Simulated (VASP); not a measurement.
# SnSe (P1) in VASP: notebook

SnSe is run at these levels: PBE; tasks: single point.

Everything below comes from runs of VASP 6.6.1. Logs are shortened: lines on timing, memory, paths and dates and some standing lists are left out, and cuts for length are marked.

## Step 1: The cell of the first run

The typed cell holds 32 atoms: a = 11.579 Å, b = 8.254 Å, c = 9.133 Å, α = 90.00°, β = 90.00°, γ = 90.00°.

## Step 2: Single point, PBE

The input, INCAR:

```
ALGO = Normal
EDIFF = 1E-7
ENCUT = 520
GGA = PE
ISIF = 2
ISMEAR = -1
LASPH = T
LCHARG = F
LREAL = Auto
LUSENCCL = F
LWAVE = F
NBANDS = 182
NELM = 100
PREC = Accurate
SIGMA = 0.039
```

The input, KPOINTS:

```
k-points
0
Gamma
  2 2 2
```

The input, POSCAR:

```
SnSe
1.0
   11.5794962700      0.0000000000      0.0000000000
    0.0000000000      8.2542921240      0.0000000000
    0.0000000000      0.0000000000      9.1333863111
Sn Se
16 16
Direct
    0.1189236533      0.1240718144      0.0554588389
    0.3802136032      0.3753095909      0.3070224892
    0.6195953462      0.1259401757      0.1923947964
    0.8804137730      0.3760224321      0.4443709991
    0.1176444958      0.1252725230      0.5564021741
    0.3809727036      0.3755027025      0.8061628786
    0.6189289960      0.1245307271      0.6943373229
    0.8805330355      0.3739573247      0.9421583306
    0.1203431451      0.6248240216      0.0554430726
    0.3805963487      0.8739564691      0.3067356295
    0.6185483231      0.6256272400      0.1947817534
    0.8808474706      0.8745298678      0.4435772081
    0.1195286883      0.6251159909      0.5568635582
    0.3808479140      0.8756981085      0.8068290061
    0.6186975524      0.6243449980      0.6950848003
    0.8806431439      0.8735845414      0.9441396330
    0.3528584409      0.1257956448      0.0056970108
    0.1467626018      0.3753679847      0.2545717350
    0.8545238730      0.1245459919      0.2436096453
    0.6475794650      0.3747535165      0.4944375335
    0.3538191044      0.1256051984      0.5056351328
    0.1469571698      0.3746959707      0.7563179488
    0.8527003913      0.1248362651      0.7441073626
    0.6471918834      0.3777627388      0.9933924495
    0.3530700218      0.6251936474      0.0038266201
    0.1461205186      0.8740004463      0.2538277613
    0.8552645788      0.6262315317      0.2432957421
    0.6457039085      0.8748666623      0.4949516911
    0.3540654018      0.6247765311      0.5046515983
    0.1461792431      0.8755369802      0.7577846556
    0.8537786765      0.6252755442      0.7435618914
    0.6467231238      0.8746533187      0.9955842981
```

Potentials or basis: VASP PAW PBE potentials, release 64 (Sn_d, Se).

On the command line:

```bash
$ cat potpaw_PBE.64/Sn_d/POTCAR potpaw_PBE.64/Se/POTCAR > POTCAR
$ mpirun -np 1 vasp_std > vasp.out
```

OUTCAR:

```text
EDIFF = 1E-7
   ENCUT = 520
   GGA = PE
   ISIF = 2
   ISMEAR = -1
   LASPH = T
   LREAL = Auto
   NELM = 100
   PREC = Accurate

 ion  position               nearest neighbor table
   1  0.119  0.124  0.055-  17 2.75  26 2.76  18 2.78  16 3.59   8 3.60
   2  0.380  0.375  0.307-  18 2.75  29 2.75  21 2.76  11 3.60   3 3.61
   3  0.620  0.126  0.192-  19 2.76  32 2.76  24 2.78   2 3.61  10 3.62
   4  0.880  0.376  0.444-  20 2.73  27 2.78  19 2.79   5 3.59  13 3.60
   5  0.118  0.125  0.556-  22 2.77  21 2.77  30 2.78  12 3.59   4 3.59
   6  0.381  0.376  0.806-  22 2.75  25 2.76  17 2.77  15 3.58   7 3.60
[... 8 lines left out ...]
  15  0.619  0.624  0.695-  31 2.76  20 2.78  28 2.78   6 3.58  14 3.60
  16  0.881  0.874  0.944-  32 2.75  31 2.77  23 2.78   1 3.59   9 3.60
  17  0.353  0.126  0.006-   1 2.75  14 2.77   6 2.77
  18  0.147  0.375  0.255-   2 2.75   9 2.76   1 2.78
  19  0.855  0.125  0.244-   3 2.76  12 2.77   4 2.79
  20  0.648  0.375  0.494-   4 2.73   7 2.78  15 2.78
  21  0.354  0.126  0.506-   2 2.76   5 2.77  10 2.78
  22  0.147  0.375  0.756-   6 2.75   5 2.77  13 2.77
[... 8 lines left out ...]
  31  0.854  0.625  0.744-  15 2.76  16 2.77   8 2.77
  32  0.647  0.875  0.996-  16 2.75   3 2.76  11 2.76

  LATTYP: Found a simple orthorhombic cell.
 ALAT       =     8.2542921240
 B/A-ratio  =     1.1065014630
 C/A-ratio  =     1.4028454646

  Lattice vectors:

 A1 = (   0.0000000000,   8.2542921240,   0.0000000000)
 A2 = (   0.0000000000,   0.0000000000,   9.1333863111)
 A3 = (  11.5794962700,   0.0000000000,   0.0000000000)

Analysis of symmetry for initial positions (statically):
=====================================================================
 Subroutine PRICEL returns:
 Original cell was already a primitive cell.

 Routine SETGRP: Setting up the symmetry group for a
 simple orthorhombic supercell.

 Subroutine GETGRP returns: Found  1 space group operations
 (whereof  1 operations were pure point group operations)
 out of a pool of  8 trial point group operations.

The static configuration has the point symmetry C_1 .

Analysis of symmetry for dynamics (positions and initial velocities):
=====================================================================
 Subroutine PRICEL returns:
 Original cell was already a primitive cell.

 Routine SETGRP: Setting up the symmetry group for a
 simple orthorhombic supercell.

 Subroutine GETGRP returns: Found  1 space group operations
 (whereof  1 operations were pure point group operations)
 out of a pool of  8 trial point group operations.

The dynamic configuration has the point symmetry C_1 .

 Subroutine INISYM returns: Found  1 space group operations
 (whereof  1 operations are pure point group operations),
 and found     1 'primitive' translations

----------------------------------------------------------------------------------------

                                     Primitive cell

  volume of cell :     872.9740

  direct lattice vectors                    reciprocal lattice vectors
    11.579496270  0.000000000  0.000000000     0.086359542  0.000000000  0.000000000
     0.000000000  8.254292124  0.000000000     0.000000000  0.121149092  0.000000000
     0.000000000  0.000000000  9.133386311     0.000000000  0.000000000  0.109488416

  length of vectors
    11.579496270  8.254292124  9.133386311     0.086359542  0.121149092  0.109488416

  position of ions in fractional coordinates (direct lattice)
     0.118923653  0.124071814  0.055458839
     0.380213603  0.375309591  0.307022489
     0.619595346  0.125940176  0.192394796
     0.880413773  0.376022432  0.444370999
     0.117644496  0.125272523  0.556402174
     0.380972704  0.375502703  0.806162879
[... 24 lines left out ...]
     0.853778676  0.625275544  0.743561891
     0.646723124  0.874653319  0.995584298

  ion indices of the primitive-cell ions
   primitive index   ion index
                 1           1
                 2           2
                 3           3
                 4           4
                 5           5
                 6           6
[... 24 lines left out ...]
                31          31
                32          32

----------------------------------------------------------------------------------------

 KPOINTS: k-points

Automatic generation of k-mesh.
 Grid dimensions read from file:
 generate k-points for:    2    2    2

 Generating k-lattice:

  Cartesian coordinates                     Fractional coordinates (reciprocal lattice)
     0.043179771  0.000000000  0.000000000     0.500000000  0.000000000  0.000000000
     0.000000000  0.060574546  0.000000000     0.000000000  0.500000000  0.000000000
     0.000000000  0.000000000  0.054744208     0.000000000  0.000000000  0.500000000

  Length of vectors
     0.043179771  0.060574546  0.054744208

  Shift w.r.t. Gamma in fractional coordinates (k-lattice)
     0.000000000  0.000000000  0.000000000

 Subroutine IBZKPT returns following result:
 ===========================================

 Found      8 irreducible k-points:

 Following reciprocal coordinates:
            Coordinates               Weight
  0.000000  0.000000  0.000000      1.000000
  0.500000  0.000000  0.000000      1.000000
  0.000000  0.500000  0.000000      1.000000
  0.500000  0.500000  0.000000      1.000000
  0.000000  0.000000  0.500000      1.000000
  0.500000  0.000000  0.500000      1.000000
  0.000000  0.500000  0.500000      1.000000
  0.500000  0.500000  0.500000      1.000000
   k-points           NKPTS =      8   k-points in BZ     NKDIM =      8   number of bands    NBANDS=    182
   number of dos      NEDOS =    301   number of ions     NIONS =     32
   total plane-waves  NPLWV = 403200
   dimension x,y,z NGX =    90 NGY =   64 NGZ =   70
   dimension x,y,z NGXF=   180 NGYF=  128 NGZF=  140
   ions per type =              16  16
   NGX,Y,Z   is equivalent  to a cutoff of  12.92, 12.89, 12.74 a.u.
   NGXF,Y,Z  is equivalent  to a cutoff of  25.84, 25.78, 25.48 a.u.
 SYSTEM =  unknown system
   PREC   = accura    normal or accurate (medium, high low for compatibility)
   ISTART =      0    job   : 0-new  1-cont  2-samecut
   ICHARG =      2    charge: 1-file 2-atom 10-const
   ISPIN  =      1    spin polarized calculation?
   LNONCOLLINEAR =      F non collinear calculations
   LSORBIT =      F    spin-orbit coupling
   LASPH  =      T    aspherical Exc in radial PAW
   ENCUT  =  520.0 eV  38.22 Ry    6.18 a.u.  21.53 15.35 16.98*2*pi/ulx,y,z
   NELM   =    100;   NELMIN=  2; NELMDL= -5     # of ELM steps
   EDIFF  = 0.1E-06   stopping-criterion for ELM
   LREAL  =      T    real-space projection
   EDIFFG = 0.1E-05   stopping-criterion for IOM
   NSW    =      0    number of steps for IOM
   IBRION =     -1    ionic relax: 0-MD 1-quasi-New 2-CG
   NFREE  =      0    steps in history (QN), initial steepest desc. (CG)
   ISIF   =      2    stress and relaxation
   ISYM   =      2    0-nonsym 1-usesym 2-fastsym
   POTIM  = 0.5000    time-step for ionic-motion
   TEBEG  =    0.0;   TEEND  =   0.0 temperature during run
   PSTRESS=    0.0 pullay stress
   NELECT =     320.0000    total number of electrons
   NUPDOWN=      -1.0000    fix difference up-down
   EMIN   =  10.00;   EMAX   =-10.00  energy-range for DOS
   EFERMI =   0.00;   METHOD = LEGACY
   ISMEAR =    -1;   SIGMA  =   0.04  broadening in eV -4-tet -1-fermi 0-gaus
   EFERMI_NEDOS =   21; number of points for ismear=-14 and -15
   IALGO  =     38    algorithm
   IMIX   =      4    mixing-type and parameters
     AMIX     =   0.40;   BMIX     =  1.00
     AMIX_MAG =   1.60;   BMIX_MAG =  1.00
  volume/ion in A,a.u.               =      27.28       184.10
  Fermi-wavevector in a.u.,A,eV,Ry     =   1.171632  2.214063 18.676995  1.372720
  Thomas-Fermi vector in A             =   2.308072
   LORBIT       =      0    0 simple, 1 ext, 2 COOP (PROOUT), +10 PAW based schemes
   GGA     = PE    functional components
   LHFCALC =     F    Hartree Fock is set to
   AEXX    =    0.0000 exact exchange contribution
   IVDW    =     0    specifies the selected vdW correction
   LEPSILON=     F    determine dielectric tensor
   LRPA    =     F    only Hartree local field effects (RPA)
 non-spin polarized calculation
  energy-cutoff  :      520.00
  volume of cell :      872.97
 maximum number of plane-waves:     23560
 NGX is ok and might be reduce to    90

 number of electron     319.9999957 magnetization

 Free energy of the ion-electron system (eV)
  ---------------------------------------------------
  ext. energy  EPLUGINS =         0.00000000
  ---------------------------------------------------
  free energy    TOTEN  =      -131.38985702 eV

  energy without entropy =     -131.38985500  energy(sigma->0) =     -131.38985601

 E-fermi :   5.5467     XC(G=0):  -9.5838

 val. band max:        5.0390256241   @ k =   0.0000   0.0000   0.0000
 cond. band min:       6.0073850410   @ k =   0.0000   0.0000   0.0000
 fundamental gap:      0.9683594169
 Fermi energy:         5.5467289934

 k-point     1 :       0.0000    0.0000    0.0000
  band No.  band energies     occupation
      1     -16.1131      2.00000
      2     -16.1101      2.00000
      3     -16.1093      2.00000
      4     -16.1050      2.00000
      5     -16.1027      2.00000
      6     -16.1006      2.00000
[... 164 lines left out ...]
    171       7.1292      0.00000
    172       7.2153      0.00000

 k-point     2 :       0.5000    0.0000    0.0000
  band No.  band energies     occupation
      1     -16.1123      2.00000
      2     -16.1099      2.00000
      3     -16.1082      2.00000
      4     -16.1041      2.00000
      5     -16.1029      2.00000
      6     -16.1008      2.00000
[... 164 lines left out ...]
    171       7.4687      0.00000
    172       7.4760      0.00000

 k-point     3 :       0.0000    0.5000    0.0000
  band No.  band energies     occupation
      1     -16.1078      2.00000
      2     -16.1062      2.00000
      3     -16.1043      2.00000
      4     -16.1003      2.00000
      5     -16.0987      2.00000
      6     -16.0984      2.00000
[... 164 lines left out ...]
    171       7.7021      0.00000
    172       7.7071      0.00000

 k-point     4 :       0.5000    0.5000    0.0000
  band No.  band energies     occupation
      1     -16.1077      2.00000
      2     -16.1060      2.00000
      3     -16.1041      2.00000
      4     -16.0999      2.00000
      5     -16.0984      2.00000
      6     -16.0974      2.00000
[... 164 lines left out ...]
    171       7.7052      0.00000
    172       7.7093      0.00000

 k-point     5 :       0.0000    0.0000    0.5000
  band No.  band energies     occupation
      1     -16.1120      2.00000
      2     -16.1092      2.00000
      3     -16.1080      2.00000
      4     -16.1039      2.00000
      5     -16.1025      2.00000
      6     -16.1013      2.00000
[... 164 lines left out ...]
    171       7.6158      0.00000
    172       7.6257      0.00000

 k-point     6 :       0.5000    0.0000    0.5000
  band No.  band energies     occupation
      1     -16.1117      2.00000
      2     -16.1081      2.00000
      3     -16.1078      2.00000
      4     -16.1033      2.00000
      5     -16.1028      2.00000
      6     -16.1008      2.00000
[... 164 lines left out ...]
    171       7.5561      0.00000
    172       7.5642      0.00000

 k-point     7 :       0.0000    0.5000    0.5000
  band No.  band energies     occupation
      1     -16.1076      2.00000
      2     -16.1058      2.00000
      3     -16.1035      2.00000
      4     -16.1000      2.00000
      5     -16.0996      2.00000
      6     -16.0985      2.00000
[... 164 lines left out ...]
    171       7.4728      0.00000
    172       7.4758      0.00000

 k-point     8 :       0.5000    0.5000    0.5000
  band No.  band energies     occupation
      1     -16.1075      2.00000
      2     -16.1052      2.00000
      3     -16.1040      2.00000
      4     -16.0998      2.00000
      5     -16.0991      2.00000
      6     -16.0974      2.00000
[... 164 lines left out ...]
    171       7.4876      0.00000
    172       7.5006      0.00000
 [bands above 172 left out]

------------------------ aborting loop because EDIFF is reached ----------------------------------------

  FORCE on cell =-STRESS in cart. coord.  units (eV):
  Direction    XX          YY          ZZ          XY          YZ          ZX
  --------------------------------------------------------------------------------------
  -------------------------------------------------------------------------------------
  Total       12.2888311     13.0118883      8.2682300      0.0056012      0.1396605     -0.1064740
  in kB       22.5538054     23.8808389     15.1747589      0.0102800      0.2563202     -0.1954127
  external PRESSURE =      20.5364677 kB  Pullay stress =       0.0000000 kB

 VOLUME and BASIS-vectors are now :
 -----------------------------------------------------------------------------
  energy-cutoff  :      520.00
  volume of cell :      872.97
      direct lattice vectors                 reciprocal lattice vectors
    11.579496270  0.000000000  0.000000000     0.086359542  0.000000000  0.000000000
     0.000000000  8.254292124  0.000000000     0.000000000  0.121149092  0.000000000
     0.000000000  0.000000000  9.133386311     0.000000000  0.000000000  0.109488416

 POSITION                                       TOTAL-FORCE (eV/Angst)
 -----------------------------------------------------------------------------------
      1.37708      1.02413      0.50653        -0.175408      0.037004     -0.159150
      4.40268      3.09792      2.80416         0.198864     -0.051624     -0.229263
      7.17460      1.03955      1.75722        -0.136867      0.033464      0.198448
     10.19475      3.10380      4.05861         0.202206     -0.017112      0.091572
      1.36226      1.03404      5.08184        -0.046451     -0.015824     -0.129230
      4.41147      3.09951      7.36300         0.162063     -0.046387     -0.182766
[... 24 lines left out ...]
      9.88633      5.16121      6.79124         0.105066     -0.006663     -0.174757
      7.48873      7.21964      9.09306        -0.164522      0.006018     -0.238120
 -----------------------------------------------------------------------------------
    total drift:                                0.008204      0.021220     -0.000269

  FREE ENERGIE OF THE ION-ELECTRON SYSTEM (eV)
  ---------------------------------------------------
  free  energy   TOTEN  =      -131.3898570169 eV

  energy  without entropy=     -131.3898549956  energy(sigma->0) =     -131.38985601
```

Run time: 84 s. Hardware: 1 × NVIDIA H100 80GB with 1 thread of Intel Xeon 8481C, shared host; peak memory 1.9 GiB.

Results:

| Quantity | Value |
| --- | --- |
| Free energy | -131.3899 eV |
| Pressure | 2.1 GPa |
| Largest force | 0.339 eV/Å |
| Band gap on the k mesh | 0.97 eV |

Forces in eV/Å, atoms in the order of the input:
```
Sn  -0.175  0.037 -0.159
Sn   0.199 -0.052 -0.229
Sn  -0.137  0.033  0.198
Sn   0.202 -0.017  0.092
Sn  -0.046 -0.016 -0.129
Sn   0.162 -0.046 -0.183
Sn  -0.173  0.012  0.117
Sn   0.203  0.035  0.207
Sn  -0.254 -0.023 -0.200
Sn   0.159  0.082 -0.183
Sn  -0.057 -0.019  0.170
Sn   0.102  0.015  0.155
Sn  -0.144  0.014 -0.138
Sn   0.137  0.039 -0.193
Sn  -0.117  0.008  0.109
Sn   0.175  0.031  0.159
Se   0.194 -0.009  0.173
Se  -0.150 -0.031  0.196
Se   0.099  0.047 -0.123
Se  -0.215  0.015 -0.156
Se   0.048 -0.047  0.178
Se  -0.163  0.006  0.124
Se   0.169 -0.049 -0.172
Se  -0.193 -0.058 -0.137
Se   0.229  0.003  0.250
Se  -0.092  0.032  0.250
Se   0.016 -0.054 -0.136
Se  -0.091 -0.012 -0.186
Se   0.096  0.020  0.273
Se  -0.123  0.003  0.085
Se   0.105 -0.007 -0.175
Se  -0.165  0.006 -0.238
```

Levels at points of the mesh, in eV from the valence-band top:
```csv
k point,band 156,band 157,band 158,band 159,band 160,band 161,band 162,band 163,band 164,band 165
"(0.00, 0.00, 0.00)",-0.69,-0.56,-0.18,-0.01,0.00,0.97,1.30,1.30,1.45,1.46
"(0.50, 0.00, 0.00)",-0.38,-0.33,-0.32,-0.03,-0.01,1.47,1.47,1.63,1.63,1.64
"(0.00, 0.50, 0.00)",-0.55,-0.54,-0.52,-0.17,-0.16,1.21,1.21,1.37,1.37,1.67
"(0.50, 0.50, 0.00)",-0.92,-0.30,-0.29,-0.29,-0.28,1.77,1.77,1.78,1.79,2.54
"(0.00, 0.00, 0.50)",-0.71,-0.30,-0.29,-0.07,-0.05,1.32,1.33,1.47,1.47,1.48
"(0.50, 0.00, 0.50)",-1.00,-0.47,-0.46,-0.45,-0.43,2.04,2.05,2.06,2.06,2.47
"(0.00, 0.50, 0.50)",-0.69,-0.43,-0.42,-0.42,-0.41,1.18,1.19,1.19,1.20,1.84
"(0.50, 0.50, 0.50)",-0.41,-0.40,-0.40,-0.39,-0.39,2.00,2.01,2.02,2.03,2.04
```

Caveat: the atoms stand as in a frame of molecular dynamics; spin-orbit coupling is left out, which moves the levels of the heavy elements.

(Continued in part 2 of 2.)
